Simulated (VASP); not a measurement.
Al3GaIr:

```xyz
5
Lattice="4.1076 0.0000 0.0000 0.0000 4.1076 0.0000 0.0000 0.0000 4.1076" Properties=species:S:1:pos:R:3 pbc="T T T"
Al    0.0000    2.0538    2.0538
Al    2.0538    0.0000    2.0538
Al    2.0538    2.0538    0.0000
Ga    2.0538    2.0538    2.0538
Ir    0.0000    0.0000    0.0000
```

The cell was generated, and may not be a known phase.

- Program: VASP 6.6.1
- Task: relaxation of cell and atoms
- Functional: PBE
- Potentials or basis: VASP PAW PBE potentials, release 64 (Al, Ga_d, Ir)
- Cutoff: 500 eV
- k mesh: 4 × 4 × 4
- Occupations: gaussian, width 0.1 eV
- Spin: no spin polarisation

At the start: pressure 47.3 GPa; volume 13.86 Å³/atom.

**Question.** How do energy, volume and symmetry change on relaxing?

**Answer.** Over 4 steps the energy falls by 598.5 meV/atom and the volume is 19.51 Å³/atom (+40.8 %); space group Pm-3m (No. 221, to 0.1 Å) before and after.

Step by step:
```
step  energy change (eV)  largest force (eV/Å)  pressure (GPa)  volume (Å³)
   1              0.0000                0.0000           47.26        69.30
   2             -2.3266                0.0000           -8.26       118.93
   3             -2.9913                0.0000            0.49        96.61
   4             -2.9924                0.0000           -0.11        97.57
```

Final structure:
```cif
data_structure
_symmetry_space_group_name_H-M 'P 1'
_symmetry_Int_Tables_number 1
_cell_length_a 4.6037
_cell_length_b 4.6037
_cell_length_c 4.6037
_cell_angle_alpha 90.000
_cell_angle_beta 90.000
_cell_angle_gamma 90.000
_cell_volume 97.57
loop_
_atom_site_label
_atom_site_type_symbol
_atom_site_fract_x
_atom_site_fract_y
_atom_site_fract_z
_atom_site_occupancy
Al1 Al 0.00000 0.50000 0.50000 1
Al2 Al 0.50000 0.00000 0.50000 1
Al3 Al 0.50000 0.50000 0.00000 1
Ga1 Ga 0.50000 0.50000 0.50000 1
Ir1 Ir 0.00000 0.00000 0.00000 1
```

Caveat: the k points lie up to 0.34 Å⁻¹ apart in the final cell, too coarse for converged energies and pressures of a metal; the volume moved by over 15 % at a fixed basis, so the end points are rough.

Run time: the PBE cell relaxation behind this (5 atoms in its input) took 71 s of wall time on one MPI rank of Intel Xeon (Emerald Rapids). Command: `mpirun -np 1 vasp_std > vasp.out`. The host was shared, so the time is rough.
